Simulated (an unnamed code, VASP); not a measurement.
# TiAl in VASP and in the unnamed code

```
Ti Al
1.0
     2.81167    0.00000    0.00000
     0.00000    2.81167    0.00000
     0.00000    0.00000    4.06279
Ti Al
1 1
Cartesian
  1.4058 1.4058 2.0314
  0.0000 0.0000 0.0000
```

Alike in both runs: functional r2SCAN; k mesh 20 × 20 × 14; occupations gaussian, width 0.1 eV; no spin polarisation.

The unnamed code relaxed the structure, and its values are those at the end. VASP's run is a single point on that final structure, the one shown.

```csv
,VASP,unnamed code
version,VASP 6.6.1,unnamed code
potentials or method,"VASP PAW PBE potentials, release 64 (Ti_sv, Al)","scalar-relativistic, plane waves, PAW"
plane-wave cutoff (eV),550,600
valence electrons in the cell,15,15
```

```tsv
	VASP	unnamed code	unnamed code less VASP
gap on the k mesh at the Fermi level (eV)	none	none	-
pressure (GPa)	0.1	0.0	-0.12
```

VASP's potentials were made for PBE, not for r2SCAN. A gap of «none» marks a metal or a gap that the smearing closes.

Cost of the runs:

|  | VASP | unnamed code |
| --- | --- | --- |
| wall time | not given | 35 s |
| run on | 1 core | 4 threads |
| processor | virtual AMD Turin | Arm Neoverse V1 |
| launch command | `mpirun -np 1 vasp_std > vasp.out` | `dft run input.yaml --threads 4 --pin off --max-ram 10240MiB --backend cpu --events-out ev --progress --plain --runs-dir out` |

Each run was timed once on a host shared with other jobs, which can slow it. The unnamed code's time covers its whole relaxation, of 4 steps. The unnamed code was a development build. These times show the scale of the cost.
